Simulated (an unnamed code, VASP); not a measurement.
One calculation of Nb3In, two programs

Contents of POSCAR:

```
Nb3In
1.0
    5.3163870000      0.0000000000      0.0000000000
    0.0000000000      5.3163870000      0.0000000000
    0.0000000000      0.0000000000      5.3163870000
Nb In
6 2
Direct
    0.2500000000      0.0000000000      0.5000000000
    0.5000000000      0.7500000000      0.0000000000
    0.7500000000      0.0000000000      0.5000000000
    0.5000000000      0.2500000000      0.0000000000
    0.0000000000      0.5000000000      0.7500000000
    0.0000000000      0.5000000000      0.2500000000
    0.0000000000      0.0000000000      0.0000000000
    0.5000000000      0.5000000000      0.5000000000
```

The input INCAR.step1:

```
ALGO     = Normal         # electronic algorithm
EDIFF    = 1E-5           # SCF threshold, eV
ENCUT    = 550            # plane-wave cutoff, eV
GGA      = PE             # functional
GGA_COMPAT= F            
ISMEAR   = -1             # smearing method
LASPH    = T              # aspherical terms in the spheres
LCHARG   = F              # write CHGCAR
LREAL    = F              # projectors in reciprocal space
LWAVE    = T              # write WAVECAR
NBANDS   = 62             # bands
NELM     = 120            # most SCF steps
PREC     = Accurate       # precision mode
SIGMA    = 0.0295         # smearing width, eV
```

INCAR.step2

```
ALGO     = Normal         # electronic algorithm
EDIFF    = 1E-6           # SCF threshold, eV
ENCUT    = 550            # plane-wave cutoff, eV
GGA_COMPAT= F            
ISIF     = 2              # what is computed and relaxed
ISMEAR   = -1             # smearing method
ISTART   = 1            
LASPH    = T              # aspherical terms in the spheres
LCHARG   = F              # write CHGCAR
LMIXTAU  = T            
LREAL    = F              # projectors in reciprocal space
LWAVE    = F              # write WAVECAR
METAGGA  = R2SCAN         # meta-GGA
NBANDS   = 62             # bands
NELM     = 120            # most SCF steps
PREC     = Accurate       # precision mode
SIGMA    = 0.0295         # smearing width, eV
```

The input KPOINTS:

```
k-points
0
Gamma
  7 7 7
```

Input for the unnamed code:

```yaml
crystal:
  lattice:
    - [5.316387, 0.0, 0.0]
    - [0.0, 5.316387, 0.0]
    - [0.0, 0.0, 5.316387]
  atoms:
    - { symbol: Nb, position: [0.25, 0.0, 0.5] }
    - { symbol: Nb, position: [0.5, 0.75, 0.0] }
    - { symbol: Nb, position: [0.75, 0.0, 0.5] }
    - { symbol: Nb, position: [0.5, 0.25, 0.0] }
    - { symbol: Nb, position: [0.0, 0.5, 0.75] }
    - { symbol: Nb, position: [0.0, 0.5, 0.25] }
    - { symbol: In, position: [0.0, 0.0, 0.0] }
    - { symbol: In, position: [0.5, 0.5, 0.5] }
  symmetry: { tolerance: 0.0003 }
kpoints:
  mp_grid: { grid: [7, 7, 7], shift: [0, 0, 0] }
  band_path:
    path:
      - [0.0, 0.0, 0.0]
      - [0.0, 0.5, 0.0]
      - [0.5, 0.5, 0.0]
      - [0.0, 0.0, 0.0]
      - [0.5, 0.5, 0.5]
      - [0.0, 0.5, 0.0]
      - [0.5, 0.5, 0.5]
      - [0.5, 0.5, 0.0]
    npoints: 8
magnetization:
  spin_polarized: false
scf:
  occupations: { method: fermi_dirac, width: 0.0295 }
  lower_state_search: "off"
  max_iter: 200
hamiltonian:
  pseudopotentials: { kind: paw }
  xc: r2scan
basis:
  ecutwfc: 500
  fft_grid_basis: typed
output:
  forces: true
  stress: true
  eigenvalues: true
  bader: true
  populations: true
  elf: true
  write_potential: true
  volumetric_format: npy
  dos:
    e_range: [-12, 8]
    de: 0.05
    projected: { site_lists: { In: [In], Nb: [Nb] } }
checkpoint:
  read: saved_state
```

Alike in both runs: task single point; functional r2SCAN; k mesh 7 × 7 × 7; occupations fermi-dirac, width 0.0295 eV; no spin polarisation.

|  | VASP | unnamed code |
| --- | --- | --- |
| version | VASP 6.6.1 | unnamed code |
| potentials or method | VASP PAW PBE potentials, release 64 (Nb_sv, In_d) | PAW plane waves |
| plane-wave cutoff (eV) | 550 | 500 |
| valence electrons in the cell | 104 | 104 |

```tsv
	VASP	unnamed code	unnamed code less VASP
pressure (GPa)	-0.7	-0.6	+0.04
```

VASP's potentials were made for PBE, not for r2SCAN.
